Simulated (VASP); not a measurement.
A run of VASP 6.6.1 is set up as follows.

The input POSCAR:

```
HgTe
1.0
    0.0000000000      3.2423687753      3.2423687753
    3.2423687753      0.0000000000      3.2423687753
    3.2423687753      3.2423687753      0.0000000000
Hg Te
1 1
Direct
    0.0000000000      0.0000000000      0.0000000000
    0.5000000000      0.5000000000      0.5000000000
```

File INCAR.step1:

```
  PREC = Accurate
  ENCUT = 450
  EDIFF = 1E-5
  ISMEAR = -1
  SIGMA = 0.05
  LREAL = F
  LASPH = T
  NELM = 120
  ALGO = Normal
  ISIF = 2
  LWAVE = T
  GGA = PE
  NBANDS = 16
  GGA_COMPAT = F
  KPAR = 8
```

The input INCAR.step2:

```
  PREC = Accurate
  ENCUT = 450
  EDIFF = 1E-6
  ISMEAR = -1
  SIGMA = 0.05
  LREAL = F
  LASPH = T
  NELM = 120
  ALGO = Normal
  ISIF = 2
  LWAVE = F
  LCHARG = T
  GGA = PE
  LHFCALC = T
  AEXX = 0.25
  PRECFOCK = Normal
  LVHAR = T
  ISTART = 1
  NBANDS = 16
  GGA_COMPAT = F
  KPAR = 8
```

File KPOINTS:

```
Automatic mesh
0
Gamma
  4 4 4
```

Potentials or basis: VASP PAW PBE potentials, release 64 (Hg, Te).

The run is started by

```console
$ cat potpaw_PBE.64/Hg/POTCAR potpaw_PBE.64/Te/POTCAR > POTCAR
$ cp INCAR.step1 INCAR
$ mpirun -np 8 vasp_std > vasp.out
$ cp INCAR.step2 INCAR
$ mpirun -np 8 vasp_std > vasp.out
```

What does it give for the pressure?

-5.9 GPa.

What does it give for the band gap on the k mesh?

Zero (bands 9 and 10 overlap by 2.50 eV).

Caveat: the k points lie up to 0.42 Å⁻¹ apart, too coarse for converged energies and pressures of a metal; the PAW data sets were made with another functional, which shifts forces and pressure a little; spin-orbit coupling is left out, which moves the levels of the heavy elements.

Run time: the PBE0 single point behind this (2 atoms in its input) took 2.5 min (wall time) on 8 MPI ranks of AMD EPYC 7R13 (Zen 3). The host was shared, so the time is rough.
